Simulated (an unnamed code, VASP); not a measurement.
# One calculation of BiTe, two programs

File INCAR:

```
SYSTEM = BiTe
  PREC = Accurate
  ENCUT = 520
  EDIFF = 1E-6
  ISMEAR = 0
  SIGMA = 0.05
  LREAL = .False.
  LASPH = .True.
  NELM = 100
  ALGO = Normal
  ISIF = 2
  LWAVE = .False.
  LCHARG = .False.
  GGA = PE
  NBANDS = 29
```

File KPOINTS:

```
regular mesh
0
Gamma
  8 8 6
  0 0 0
```

Contents of POSCAR:

```
BiTe
1.0
    4.1949357470      0.0000000000      0.0000000000
   -2.0974678735      3.6329209241      0.0000000000
    0.0000000000      0.0000000000      8.7122958338
Bi Te
2 2
Direct
    0.3333333333      0.6666666667      0.2500000000
    0.6857372806      0.3333333333      0.7500000000
    0.0000000000      0.0000000000      0.0000000000
    0.0000000000      0.0000000000      0.5000000000
```

Input for the unnamed code:

```yaml
crystal:
  lattice:
    - [4.194935747, 0.0, 0.0]
    - [-2.0974678735, 3.6329209241, 0.0]
    - [0.0, 0.0, 8.7122958338]
  atoms:
    - { symbol: Bi, position: [0.3333333333, 0.6666666667, 0.25] }
    - { symbol: Bi, position: [0.6857372806, 0.3333333333, 0.75] }
    - { symbol: Te, position: [0.0, 0.0, 0.0] }
    - { symbol: Te, position: [0.0, 0.0, 0.5] }
basis:
  ecutwfc: 420
  ecutrho_ratio: 4
kpoints:
  mp_grid: { grid: [8, 8, 6] }
hamiltonian:
  xc: pbe
scf:
  occupations: { method: gaussian, width: 0.05 }
output:
  forces: true
  stress: true
  eigenvalues: true
  write_density: true
  write_potential: true
  elf: true
  volumetric_format: npy
```

Alike in both runs: task single point; functional PBE; k mesh 8 × 8 × 6; occupations gaussian, width 0.05 eV; no spin polarisation.

```csv
,VASP,unnamed code
version,VASP 6.6.1,unnamed code
potentials or method,"VASP PAW PBE potentials, release 64 (Bi_d, Te)","scalar-relativistic, plane waves, PAW"
plane-wave cutoff (eV),520,420
valence electrons in the cell,42,62
```

The unnamed code gave:

| Quantity | Value |
| --- | --- |
| gap on the k mesh at the Fermi level (eV) | none |
| pressure (GPa) | 0.0 |
| traceless stress, the component that is largest in VASP (GPa) | -0.26 |
| rms of the force components (eV/Å) | 0.040 |

Problem. Estimate VASP's values.

Solution. gap on the k mesh at the Fermi level (eV): none; pressure (GPa): 0.0; traceless stress, the component that is largest in VASP (GPa): -0.27; rms of the force components (eV/Å): 0.040.

Atom by atom the forces differ by 0.000 eV/Å (rms over components). A gap of «none» marks a metal or a gap that the smearing closes. VASP's potentials hold 42 valence electrons a cell and the unnamed code's 62, so a difference there can come from the potentials and not from the codes.

Spin-orbit coupling is off throughout.

Time and hardware:

- unnamed code: 35 s of wall time on 2 threads of an Arm Neoverse V2, started by `dft run input.yaml --threads 2 --pin off --max-ram 2662MiB --backend cpu --events-out ev --progress --plain --runs-dir out`.

Each run was timed once on a host shared with other jobs, which can slow it. A time includes anything else that the run computed. The unnamed code was a development build.
